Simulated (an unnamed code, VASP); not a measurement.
## Two plane-wave programs on Ti3C2

Contents of POSCAR:

```
Ti3C2
1.0
    1.5692828746      0.9060258901      7.2744221514
   -1.5692828746      0.9060258901      7.2744221514
    0.0000000000     -1.8120517802      7.2744221514
Ti C
3 2
Direct
    0.0000000000      0.0000000000      0.0000000000
    0.2095000000      0.2095000000      0.2095000000
    0.7905000000      0.7905000000      0.7905000000
    0.4000000000      0.4000000000      0.4000000000
    0.6000000000      0.6000000000      0.6000000000
```

Contents of INCAR.step1:

```
SYSTEM = Ti3C2
  PREC = Accurate
  ENCUT = 660
  ISMEAR = 0
  SIGMA = 0.1
  LREAL = .FALSE.
  LASPH = .TRUE.
  NELM = 120
  NBANDS = 30
  GGA = PE
  ALGO = Normal
  EDIFF = 1E-5
  LWAVE = .TRUE.
  LCHARG = .FALSE.
  GGA_COMPAT = .FALSE.
```

Contents of INCAR.step2:

```
SYSTEM = Ti3C2
  PREC = Accurate
  ENCUT = 660
  EDIFF = 1E-6
  ISMEAR = 0
  SIGMA = 0.1
  LREAL = .FALSE.
  LASPH = .TRUE.
  NELM = 120
  ALGO = Normal
  ISIF = 2
  LWAVE = .FALSE.
  LCHARG = .FALSE.
  METAGGA = R2SCAN
  LMIXTAU = .TRUE.
  NBANDS = 30
  ISTART = 1
  GGA_COMPAT = .FALSE.
```

File KPOINTS:

```
regular mesh
0
G
  6 6 6
  0 0 0
```

Input for the unnamed code:

```yaml
crystal:
  lattice:
    - [1.5692828746, 0.9060258901, 7.2744221514]
    - [-1.5692828746, 0.9060258901, 7.2744221514]
    - [0.0, -1.8120517802, 7.2744221514]
  atoms:
    - { symbol: Ti, position: [0.0, 0.0, 0.0] }
    - { symbol: Ti, position: [0.2095, 0.2095, 0.2095] }
    - { symbol: Ti, position: [0.7905, 0.7905, 0.7905] }
    - { symbol: C, position: [0.4, 0.4, 0.4] }
    - { symbol: C, position: [0.6, 0.6, 0.6] }
basis:
  ecutwfc: 500
kpoints:
  mp_grid: { grid: [6, 6, 6] }
hamiltonian:
  xc: r2scan
scf:
  occupations: { method: gaussian, width: 0.1 }
  lower_state_search: "off"
output:
  forces: true
  stress: true
  eigenvalues: true
```

Alike in both runs: task single point; functional r2SCAN; k mesh 6 × 6 × 6; occupations gaussian, width 0.1 eV; no spin polarisation.

|  | VASP | unnamed code |
| --- | --- | --- |
| version | VASP 6.6.1 | unnamed code |
| potentials or method | VASP PAW PBE potentials, release 64 (Ti_sv, C) | scalar-relativistic, plane waves, PAW |
| plane-wave cutoff (eV) | 660 | 500 |
| valence electrons in the cell | 44 | 44 |

|  | VASP | unnamed code | unnamed code less VASP |
| --- | --- | --- | --- |
| gap on the k mesh at the Fermi level (eV) | none | none | - |
| pressure (GPa) | -15.3 | -15.9 | -0.62 |
| traceless stress, the component that is largest in VASP (GPa) | -3.49 | -3.55 | -0.060 |
| rms of the force components (eV/Å) | 1.953 | 1.952 | -0.0012 |

VASP's potentials were made for PBE, not for r2SCAN. Atom by atom the forces differ by 0.007 eV/Å (rms over components). A gap of «none» marks a metal or a gap that the smearing closes. With one functional, cell and mesh, what is left measures potentials, basis and numerics.

The k mesh is coarse, so the values compare programs but aren't converged.

How long it took:

|  | unnamed code | VASP |
| --- | --- | --- |
| wall time | 8.3 s | not given |
| run on | 1 thread | 1 core |
| processor | Intel Xeon Platinum 8375C (Ice Lake) | AMD EPYC 7R13 (Zen 3) |
| launch command | `dft run input.yaml --threads 1 --pin off --max-ram 2560MiB --backend cpu --events-out ev --progress --plain --runs-dir out` | `mpirun -np 1 vasp_std > vasp.out` |

Each time is that of a single run on a shared host, so it is rough. A run may also have computed things that aren't shown. The unnamed code was a development build.
